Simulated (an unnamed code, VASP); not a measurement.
**Sb in VASP and in the unnamed code**

INCAR

```
PREC = Accurate ; ENCUT = 520
EDIFF = 1E-7 ; ISMEAR = -1
SIGMA = 1.0 ; LREAL = F
LASPH = T ; NELM = 60
ALGO = Normal ; ISIF = 2
LWAVE = F ; LCHARG = F
GGA = CA ; NBANDS = 12
```

File KPOINTS:

```
Automatic mesh
0
Gamma
  9 9 9
```

POSCAR

```
Sb
1.0
    2.1456002536      1.2387628840      3.6587425366
   -2.1456002536      1.2387628840      3.6587425366
    0.0000000000     -2.4775257680      3.6587425366
Sb
2
Direct
    0.2359371474      0.2359371474      0.2359371474
    0.7640628526      0.7640628526      0.7640628526
```

Input for the unnamed code:

```yaml
crystal:
  lattice:
    - [2.1456002536, 1.238762884, 3.6587425366]
    - [-2.1456002536, 1.238762884, 3.6587425366]
    - [0.0, -2.477525768, 3.6587425366]
  atoms:
    - { symbol: Sb, position: [0.2359371474, 0.2359371474, 0.2359371474] }
    - { symbol: Sb, position: [0.7640628526, 0.7640628526, 0.7640628526] }
hamiltonian:
  xc: lda
  pseudopotentials:
    kind: paw
    paw:
      Sb: "pseudopotentials/Sb.paw"
basis:
  ecutwfc: 420
  fft_grid_basis: typed
kpoints:
  mp_grid: { grid: [9, 9, 9], shift: [0, 0, 0] }
magnetization:
  spin_polarized: false
scf:
  occupations: { method: fermi_dirac, width: 1.0 }
  lower_state_search: "off"
output:
  stress: true
  write_density: true
  write_potential: true
  elf: true
  volumetric_format: npy
```

Alike in both runs: task single point; functional LDA; k mesh 9 × 9 × 9; occupations fermi-dirac, width 1 eV; no spin polarisation.

|  | VASP | unnamed code |
| --- | --- | --- |
| version | VASP 6.6.1 | unnamed code |
| potentials or method | VASP PAW LDA potentials, release 64 (Sb), cutoff 520 eV | plane waves (420 eV) with PAW, scalar-relativistic |
| valence electrons in the cell | 10 | 30 |

|  | VASP | unnamed code | unnamed code less VASP |
| --- | --- | --- | --- |
| pressure (GPa) | 4.7 | 4.5 | -0.24 |
| traceless stress, the component that is largest in VASP (GPa) | -0.68 | -0.64 | +0.048 |

LDA's correlation is that of Perdew and Zunger in VASP and of Perdew and Wang (1992) in the unnamed code. VASP's potentials hold 10 valence electrons a cell and the unnamed code's 30, so a difference there can come from the potentials and not from the codes.

Spin-orbit coupling is off throughout.

Time and hardware:

- unnamed code: 7.8 s of wall time on 2 threads of an Intel Xeon Platinum 8259CL (Skylake/Cascade Lake), started by `dft run input.yaml --threads 2 --pin off --max-ram 5120MiB --backend cpu --events-out ev --progress --plain --runs-dir out`.

Each run was timed once on a shared host, so it is rough. A time includes anything else that the run computed. The unnamed code was a development build.
